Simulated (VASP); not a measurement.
Set up this calculation in VASP 6.6.1, as the native input.

```
Task                   : single point
Functional             : PBE
Potentials or basis    : VASP PAW PBE potentials, release 64 (Li_sv, Pr_3, N), 4f in core
Cutoff                 : 750 eV
k mesh                 : 6 × 6 × 1
Occupations            : gaussian, width 0.2 eV
Spin                   : no spin polarisation
Dipole correction      : no
Mended                 : yes
Further INCAR settings : ALGO = Normal; EDIFF = 1e-06; NBANDS = 58
```

The structure of LiPr3N2 lies in POSCAR:

```
LiPr3N2
1.0
    3.6708621632      0.0010410279      0.0033222324
   -1.8345354585      3.1776849608     -0.0001038201
    0.0226016835      0.0118048374     24.0312070188
Li Pr N
2 6 4
Direct
    0.9974496438      1.0002595911      0.4999848528
   -0.0054135725     -0.0038823044     -0.0000140550
    0.3416839649      0.6733735387      0.1303343164
    0.3302698630      0.6624612408      0.6304301155
    0.6713803362      0.3383766951      0.3695809759
    0.6597924735      0.3272559082      0.8696919411
    1.0066241727      1.0059318843      0.2499620248
    0.9950554745      0.9948828993      0.7500759520
    0.3388437362      0.6720264125      0.3169178019
    0.3274203915      0.6610205938      0.8170007267
    0.6741532723      0.3395951735      0.1829794590
    0.6627402438      0.3286983674      0.6830558888
```

These files were run (other wordings do the same):

INCAR

```
PREC     = Accurate       # precision mode
ENCUT    = 750            # plane-wave cutoff, eV
EDIFF    = 1E-6           # SCF threshold, eV
ISMEAR   = 0              # smearing method
SIGMA    = 0.2            # smearing width, eV
LREAL    = F              # projectors in reciprocal space
LASPH    = T              # aspherical terms in the spheres
NELM     = 200            # most SCF steps
ALGO     = Normal         # electronic algorithm
ISIF     = 2              # what is computed and relaxed
LWAVE    = F              # write WAVECAR
LCHARG   = F              # write CHGCAR
GGA      = PE             # functional
NBANDS   = 58             # bands
GGA_COMPAT= F            
LMAXMIX  = 6              # l up to which the mixer works
```

KPOINTS

```
Automatic mesh
0
Gamma
  6 6 1
```

Potentials or basis: VASP PAW PBE potentials, release 64 (Li_sv, Pr_3, N), 4f in core.

Command:

```sh
$ cat potpaw_PBE.64/Li_sv/POTCAR potpaw_PBE.64/Pr_3/POTCAR potpaw_PBE.64/N/POTCAR > POTCAR
$ mpirun -np 1 vasp_std > vasp.out
```

Results of the run:

- Pressure: -0.1 GPa
- Largest force: 0.015 eV/Å
- Band gap on the k mesh: zero (bands 46 and 47 overlap by 0.41 eV)

Caveat: spin-orbit coupling is left out, which moves the levels of the heavy elements; the 4f electrons are frozen in the core, so they carry no moment and show no levels; the run has no spin polarisation.

Wall time 9.8 min on 1 thread of AMD EPYC 9R45 96-Core Processor (Zen 5), on a shared host, peak memory 0.85 GiB.
